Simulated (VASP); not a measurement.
# ZrO2 (Fm-3m) in VASP: a series of runs

Runs on ZrO2. Level: PBE. Tasks: single point.

Everything below comes from runs of VASP 6.6.1. Logs are shortened: lines on timing, memory, paths and dates and some standing lists are left out, and cuts for length are marked.

## (1) The cell of the first run

Symmetry: Fm-3m, No. 225, cubic system. The conventional cell has a = 5.116 Å, b = 5.116 Å, c = 5.116 Å, α = 90.00°, β = 90.00°, γ = 90.00°. Within 2.9 Å of Zr (site symmetry m-3m) lie 8 O at 2.22 Å. Within 2.9 Å of O (site symmetry -43m) lie 4 Zr at 2.22 Å and 6 O at 2.56 Å.

## (2) Single point, PBE

File INCAR:

```
SYSTEM = ZrO2
ALGO     = Normal         ! electronic algorithm
EDIFF    = 1E-6           ! SCF threshold, eV
ENCUT    = 600            ! plane-wave cutoff, eV
GGA      = PE             ! functional
GGA_COMPAT= .FALSE.      
ISIF     = 2              ! what is computed and relaxed
ISMEAR   = 0              ! smearing method
LASPH    = .TRUE.         ! aspherical terms in the spheres
LCHARG   = .FALSE.        ! write CHGCAR
LREAL    = .FALSE.        ! projectors in reciprocal space
LWAVE    = .FALSE.        ! write WAVECAR
NBANDS   = 19             ! bands
NELM     = 120            ! most SCF steps
PREC     = Accurate       ! precision mode
SIGMA    = 0.02           ! smearing width, eV
```

File KPOINTS:

```
k-points
0
G
  8 8 8
  0 0 0
```

File POSCAR:

```
ZrO2
1.0
    0.0000000000      2.5579375836      2.5579375836
    2.5579375836      0.0000000000      2.5579375836
    2.5579375836      2.5579375836      0.0000000000
Zr O
1 2
Direct
    0.0000000000      0.0000000000      0.0000000000
    0.2500000000      0.2500000000      0.2500000000
    0.7500000000      0.7500000000      0.7500000000
```

Potentials or basis: VASP PAW PBE potentials, release 64 (Zr_sv, O).

On the command line:

```sh
$ cat potpaw_PBE.64/Zr_sv/POTCAR potpaw_PBE.64/O/POTCAR > POTCAR
$ mpirun -np 1 vasp_std > vasp.out
```

OUTCAR:

```text
SYSTEM = ZrO2
   EDIFF = 1E-6
   ENCUT = 600
   GGA = PE
   ISIF = 2
   ISMEAR = 0
   LASPH = .TRUE.
   LREAL = .FALSE.
   NELM = 120
   PREC = Accurate

 ion  position               nearest neighbor table
   1  0.000  0.000  0.000-   2 2.22   3 2.22   3 2.22   3 2.22   3 2.22   2 2.22   2 2.22   2 2.22

   2  0.250  0.250  0.250-   1 2.22   1 2.22   1 2.22   1 2.22
   3  0.750  0.750  0.750-   1 2.22   1 2.22   1 2.22   1 2.22

  LATTYP: Found a face centered cubic cell.
 ALAT       =     5.1158751672

  Lattice vectors:

 A1 = (   0.0000000000,   2.5579375836,   2.5579375836)
 A2 = (   2.5579375836,   0.0000000000,   2.5579375836)
 A3 = (   2.5579375836,   2.5579375836,   0.0000000000)

Analysis of symmetry for initial positions (statically):
=====================================================================
 Subroutine PRICEL returns:
 Original cell was already a primitive cell.

 Routine SETGRP: Setting up the symmetry group for a
 face centered cubic supercell.

 Subroutine GETGRP returns: Found 48 space group operations
 (whereof 48 operations were pure point group operations)
 out of a pool of 48 trial point group operations.

The static configuration has the point symmetry O_h .

Analysis of symmetry for dynamics (positions and initial velocities):
=====================================================================
 Subroutine PRICEL returns:
 Original cell was already a primitive cell.

 Routine SETGRP: Setting up the symmetry group for a
 face centered cubic supercell.

 Subroutine GETGRP returns: Found 48 space group operations
 (whereof 48 operations were pure point group operations)
 out of a pool of 48 trial point group operations.

The dynamic configuration has the point symmetry O_h .

 Subroutine INISYM returns: Found 48 space group operations
 (whereof 48 operations are pure point group operations),
 and found     1 'primitive' translations

----------------------------------------------------------------------------------------

                                     Primitive cell

  volume of cell :      33.4734

  direct lattice vectors                    reciprocal lattice vectors
     0.000000000  2.557937584  2.557937584    -0.195469977  0.195469977  0.195469977
     2.557937584  0.000000000  2.557937584     0.195469977 -0.195469977  0.195469977
     2.557937584  2.557937584  0.000000000     0.195469977  0.195469977 -0.195469977

  length of vectors
     3.617470022  3.617470022  3.617470022     0.338563931  0.338563931  0.338563931

  position of ions in fractional coordinates (direct lattice)
     0.000000000  0.000000000  0.000000000
     0.250000000  0.250000000  0.250000000
     0.750000000  0.750000000  0.750000000

  ion indices of the primitive-cell ions
   primitive index   ion index
                 1           1
                 2           2
                 3           3

----------------------------------------------------------------------------------------

 KPOINTS: k-points

Automatic generation of k-mesh.
 Grid dimensions read from file:
 generate k-points for:    8    8    8

 Generating k-lattice:

  Cartesian coordinates                     Fractional coordinates (reciprocal lattice)
    -0.024433747  0.024433747  0.024433747     0.125000000  0.000000000  0.000000000
     0.024433747 -0.024433747  0.024433747     0.000000000  0.125000000  0.000000000
     0.024433747  0.024433747 -0.024433747     0.000000000  0.000000000  0.125000000

  Length of vectors
     0.042320491  0.042320491  0.042320491

  Shift w.r.t. Gamma in fractional coordinates (k-lattice)
     0.000000000  0.000000000  0.000000000

 Subroutine IBZKPT returns following result:
 ===========================================

 Found     29 irreducible k-points:

 Following reciprocal coordinates:
            Coordinates               Weight
  0.000000  0.000000  0.000000      1.000000
  0.125000  0.000000  0.000000      8.000000
  0.250000  0.000000  0.000000      8.000000
  0.375000  0.000000  0.000000      8.000000
  0.500000  0.000000  0.000000      4.000000
  0.125000  0.125000  0.000000      6.000000
[... 16 lines left out ...]
  0.500000  0.250000  0.125000     48.000000
 -0.375000  0.250000  0.125000     24.000000
 [... further k-points ...]
   k-points           NKPTS =     29   k-points in BZ     NKDIM =     29   number of bands    NBANDS=     19
   number of dos      NEDOS =    301   number of ions     NIONS =      3
   total plane-waves  NPLWV =  27000
   dimension x,y,z NGX =    30 NGY =   30 NGZ =   30
   dimension x,y,z NGXF=    60 NGYF=   60 NGZF=   60
   ions per type =               1   2
   NGX,Y,Z   is equivalent  to a cutoff of  13.79, 13.79, 13.79 a.u.
   NGXF,Y,Z  is equivalent  to a cutoff of  27.57, 27.57, 27.57 a.u.
 SYSTEM =  ZrO2
   PREC   = accura    normal or accurate (medium, high low for compatibility)
   ISTART =      0    job   : 0-new  1-cont  2-samecut
   ICHARG =      2    charge: 1-file 2-atom 10-const
   ISPIN  =      1    spin polarized calculation?
   LNONCOLLINEAR =      F non collinear calculations
   LSORBIT =      F    spin-orbit coupling
   LASPH  =      T    aspherical Exc in radial PAW
   ENCUT  =  600.0 eV  44.10 Ry    6.64 a.u.   7.22  7.22  7.22*2*pi/ulx,y,z
   NELM   =    120;   NELMIN=  2; NELMDL= -5     # of ELM steps
   EDIFF  = 0.1E-05   stopping-criterion for ELM
   LREAL  =      F    real-space projection
   EDIFFG = 0.1E-04   stopping-criterion for IOM
   NSW    =      0    number of steps for IOM
   IBRION =     -1    ionic relax: 0-MD 1-quasi-New 2-CG
   NFREE  =      0    steps in history (QN), initial steepest desc. (CG)
   ISIF   =      2    stress and relaxation
   ISYM   =      2    0-nonsym 1-usesym 2-fastsym
   POTIM  = 0.5000    time-step for ionic-motion
   TEBEG  =    0.0;   TEEND  =   0.0 temperature during run
   PSTRESS=    0.0 pullay stress
   NELECT =      24.0000    total number of electrons
   NUPDOWN=      -1.0000    fix difference up-down
   EMIN   =  10.00;   EMAX   =-10.00  energy-range for DOS
   EFERMI =   0.00;   METHOD = LEGACY
   ISMEAR =     0;   SIGMA  =   0.02  broadening in eV -4-tet -1-fermi 0-gaus
   EFERMI_NEDOS =   21; number of points for ismear=-14 and -15
   IALGO  =     38    algorithm
   IMIX   =      4    mixing-type and parameters
     AMIX     =   0.40;   BMIX     =  1.00
     AMIX_MAG =   1.60;   BMIX_MAG =  1.00
  volume/ion in A,a.u.               =      11.16        75.30
  Fermi-wavevector in a.u.,A,eV,Ry     =   1.465251  2.768923 29.211163  2.146960
  Thomas-Fermi vector in A             =   2.581130
   LORBIT       =      0    0 simple, 1 ext, 2 COOP (PROOUT), +10 PAW based schemes
   GGA     = PE    functional components
   LHFCALC =     F    Hartree Fock is set to
   AEXX    =    0.0000 exact exchange contribution
   IVDW    =     0    specifies the selected vdW correction
   LEPSILON=     F    determine dielectric tensor
   LRPA    =     F    only Hartree local field effects (RPA)
 non-spin polarized calculation
 Gauss-broadening in eV      SIGMA  =   0.02
  energy-cutoff  :      600.00
  volume of cell :       33.47
 maximum number of plane-waves:      1139
 NGX is ok and might be reduce to    30
   NGX = 15   NGY = 15   NGZ = 15

 number of electron      23.9999994 magnetization

 Free energy of the ion-electron system (eV)
  ---------------------------------------------------
  ext. energy  EPLUGINS =         0.00000000
  ---------------------------------------------------
  free energy    TOTEN  =       -28.57332249 eV

  energy without entropy =      -28.57332249  energy(sigma->0) =      -28.57332249

 E-fermi :   7.1432     XC(G=0): -11.7009

 val. band max:        7.0504800691   @ k =   0.5000   0.5000   0.0000
 cond. band min:      10.3623171470   @ k =   0.0000   0.0000   0.0000
 fundamental gap:      3.3118370779
 Fermi energy:         7.1432077780

 k-point     1 :       0.0000    0.0000    0.0000
  band No.  band energies     occupation
      1     -41.1094      2.00000
      2     -18.9277      2.00000
      3     -18.9277      2.00000
      4     -18.9277      2.00000
      5     -11.0726      2.00000
      6      -8.5716      2.00000
[... 11 lines left out ...]
     18      16.2344      0.00000
     19      21.3137      0.00000

 k-point     2 :       0.1250    0.0000    0.0000
  band No.  band energies     occupation
      1     -41.1031      2.00000
      2     -19.0308      2.00000
      3     -18.9373      2.00000
      4     -18.9373      2.00000
      5     -10.8653      2.00000
      6      -8.7220      2.00000
[... 11 lines left out ...]
     18      16.0146      0.00000
     19      20.9626      0.00000

 k-point     3 :       0.2500    0.0000    0.0000
  band No.  band energies     occupation
      1     -41.0880      2.00000
      2     -19.2643      2.00000
      3     -18.9606      2.00000
      4     -18.9606      2.00000
      5     -10.4145      2.00000
      6      -8.9968      2.00000
[... 11 lines left out ...]
     18      15.9963      0.00000
     19      20.2562      0.00000

 k-point     4 :       0.3750    0.0000    0.0000
  band No.  band energies     occupation
      1     -41.0727      2.00000
      2     -19.4797      2.00000
      3     -18.9836      2.00000
      4     -18.9836      2.00000
      5     -10.1438      2.00000
      6      -9.0403      2.00000
[... 407 lines left out ...]
     18      16.6782      0.00000
     19      21.0148      0.00000

 k-point    23 :       0.5000    0.2500    0.1250
  band No.  band energies     occupation
      1     -41.0643      2.00000
      2     -19.4393      2.00000
      3     -19.1482      2.00000
      4     -19.0173      2.00000
      5      -9.7462      2.00000
      6      -9.2773      2.00000
[... 11 lines left out ...]
     18      17.5118      0.00000
     19      21.1580      0.00000

 k-point    24 :      -0.3750    0.2500    0.1250
  band No.  band energies     occupation
      1     -41.0592      2.00000
      2     -19.4776      2.00000
      3     -19.1838      2.00000
      4     -19.0302      2.00000
      5      -9.7518      2.00000
      6      -9.1686      2.00000
[... 11 lines left out ...]
     18      17.6358      0.00000
     19      21.3972      0.00000

 [... further k-points ...]

------------------------ aborting loop because EDIFF is reached ----------------------------------------

  FORCE on cell =-STRESS in cart. coord.  units (eV):
  Direction    XX          YY          ZZ          XY          YZ          ZX
  --------------------------------------------------------------------------------------
  -------------------------------------------------------------------------------------
  Total        0.0143592      0.0143592      0.0143592      0.0000000      0.0000000      0.0000000
  in kB        0.6872931      0.6872931      0.6872931      0.0000000      0.0000000      0.0000000
  external PRESSURE =       0.6872931 kB  Pullay stress =       0.0000000 kB

 VOLUME and BASIS-vectors are now :
 -----------------------------------------------------------------------------
  energy-cutoff  :      600.00
  volume of cell :       33.47
      direct lattice vectors                 reciprocal lattice vectors
     0.000000000  2.557937584  2.557937584    -0.195469977  0.195469977  0.195469977
     2.557937584  0.000000000  2.557937584     0.195469977 -0.195469977  0.195469977
     2.557937584  2.557937584  0.000000000     0.195469977  0.195469977 -0.195469977

 POSITION                                       TOTAL-FORCE (eV/Angst)
 -----------------------------------------------------------------------------------
      0.00000      0.00000      0.00000         0.000000      0.000000     -0.000000
      1.27897      1.27897      1.27897        -0.000000     -0.000000     -0.000000
      3.83691      3.83691      3.83691         0.000000      0.000000      0.000000
 -----------------------------------------------------------------------------------
    total drift:                                0.000000     -0.000000      0.000000

  FREE ENERGIE OF THE ION-ELECTRON SYSTEM (eV)
  ---------------------------------------------------
  free  energy   TOTEN  =       -28.5733224899 eV

  energy  without entropy=      -28.5733224899  energy(sigma->0) =      -28.57332249
```

It took 25 s on 1 thread of Intel Xeon Platinum 8259CL at 2.50GHz (Skylake/Cascade Lake), shared host; peak memory 0.17 GiB.

What came out:

```
Free energy            : -28.5733 eV
Pressure               : 0.1 GPa
Band gap on the k mesh : 3.31 eV (least direct gap 3.74 eV)
```

Levels at points of the mesh, in eV from the valence-band top:
| k point | band 8 | band 9 | band 10 | band 11 | band 12 | band 13 | band 14 | band 15 | band 16 | band 17 |
| --- | --- | --- | --- | --- | --- | --- | --- | --- | --- | --- |
| (0.00, 0.00, 0.00) | -5.14 | -5.14 | -0.53 | -0.53 | -0.53 | 3.31 | 3.31 | 6.47 | 9.18 | 9.18 |
| (0.50, 0.00, 0.00) | -4.14 | -2.50 | -2.46 | -1.63 | -1.63 | 3.93 | 3.93 | 5.95 | 8.30 | 8.30 |
| (0.50, 0.50, 0.00) | -3.12 | -3.12 | -1.49 | -1.49 | 0.00 | 3.74 | 4.66 | 5.69 | 7.15 | 7.15 |

A k mesh can miss the band edges.

(Part 1 of 2 ends here.)
